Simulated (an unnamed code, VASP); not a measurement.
**LiSi2Ni6 in VASP and in the unnamed code**

The input INCAR:

```
SYSTEM = LiSi2Ni6
ALGO = Normal ; EDIFF = 1E-6
ENCUT = 520 ; GGA = PE
ISIF = 2 ; ISMEAR = 0
LASPH = .TRUE. ; LCHARG = .FALSE.
LREAL = .FALSE. ; LWAVE = .FALSE.
NBANDS = 46 ; NELM = 100
PREC = Accurate ; SIGMA = 0.1
```

Contents of KPOINTS:

```
k-points
0
G
  6 6 2
  0 0 0
```

The input POSCAR:

```
LiSi2Ni6
1.0
    3.8629494641      0.0000000000      0.0000000000
   -1.9314747321      3.3454123695      0.0000000000
    0.0000000000      0.0000000000      7.6268173317
Li Si Ni
1 2 6
Direct
    0.0000000000      0.0000000000      0.0000000000
    0.0000000000      0.0000000000      0.3216848847
    0.0000000000      0.0000000000      0.6783151153
    0.3333333333      0.6666666667      0.0977483559
    0.3333333333      0.6666666667      0.4221414010
    0.3333333333      0.6666666667      0.7637207204
    0.6666666667      0.3333333333      0.2362792796
    0.6666666667      0.3333333333      0.5778585990
    0.6666666667      0.3333333333      0.9022516441
```

Input for the unnamed code:

```yaml
crystal:
  lattice:
    - [3.8629494641, 0.0, 0.0]
    - [-1.9314747321, 3.3454123695, 0.0]
    - [0.0, 0.0, 7.6268173317]
  atoms:
    - { symbol: Li, position: [0.0, 0.0, 0.0] }
    - { symbol: Si, position: [0.0, 0.0, 0.3216848847] }
    - { symbol: Si, position: [0.0, 0.0, 0.6783151153] }
    - { symbol: Ni, position: [0.3333333333, 0.6666666667, 0.0977483559] }
    - { symbol: Ni, position: [0.3333333333, 0.6666666667, 0.422141401] }
    - { symbol: Ni, position: [0.3333333333, 0.6666666667, 0.7637207204] }
    - { symbol: Ni, position: [0.6666666667, 0.3333333333, 0.2362792796] }
    - { symbol: Ni, position: [0.6666666667, 0.3333333333, 0.577858599] }
    - { symbol: Ni, position: [0.6666666667, 0.3333333333, 0.9022516441] }
basis:
  ecutwfc: 420
kpoints:
  mp_grid: { grid: [6, 6, 2] }
hamiltonian:
  xc: pbe
scf:
  occupations: { method: gaussian, width: 0.1 }
  lower_state_search: "off"
output:
  forces: true
  stress: true
  eigenvalues: true
```

Change from the starting cell: the structure that the rattled cell fell into.

Alike in both runs: task single point; functional PBE; k mesh 6 × 6 × 2; occupations gaussian, width 0.1 eV; no spin polarisation.

|  | VASP | unnamed code |
| --- | --- | --- |
| version | VASP 6.6.1 | unnamed code |
| potentials or method | VASP PAW PBE potentials, release 64 (Li_sv, Si, Ni) | scalar-relativistic, plane waves, PAW |
| plane-wave cutoff (eV) | 520 | 420 |
| valence electrons in the cell | 71 | 119 |

|  | VASP | unnamed code | unnamed code less VASP |
| --- | --- | --- | --- |
| gap on the k mesh at the Fermi level (eV) | none | none | - |
| rms of the force components (eV/Å) | 0.019 | 0.016 | -0.0036 |

Atom by atom the forces differ by 0.010 eV/Å (rms over components). A gap of «none» marks a metal or a gap that the smearing closes. VASP's potentials hold 71 valence electrons a cell and the unnamed code's 119, so a difference there can come from the potentials and not from the codes.

The k mesh is coarse, so the values compare programs but aren't converged. Noted on VASP's run: the cutoff is under 1.25 times that of the potentials, so the pressure is a little rough.

How long it took:

|  | VASP | unnamed code |
| --- | --- | --- |
| wall time | not given | 1.9 s |
| run on | 1 core | 4 threads |
| processor | virtual AMD Turin | Intel Xeon at 2.7 GHz |
| launch command | `mpirun -np 1 vasp_std > vasp.out` | `dft run input.yaml --threads 4 --pin off --max-ram 8192MiB --backend cpu --events-out ev --progress --plain --runs-dir out` |

Each run was timed once on a host shared with other jobs, which can slow it. A time includes anything else that the run computed. The unnamed code was a development build.
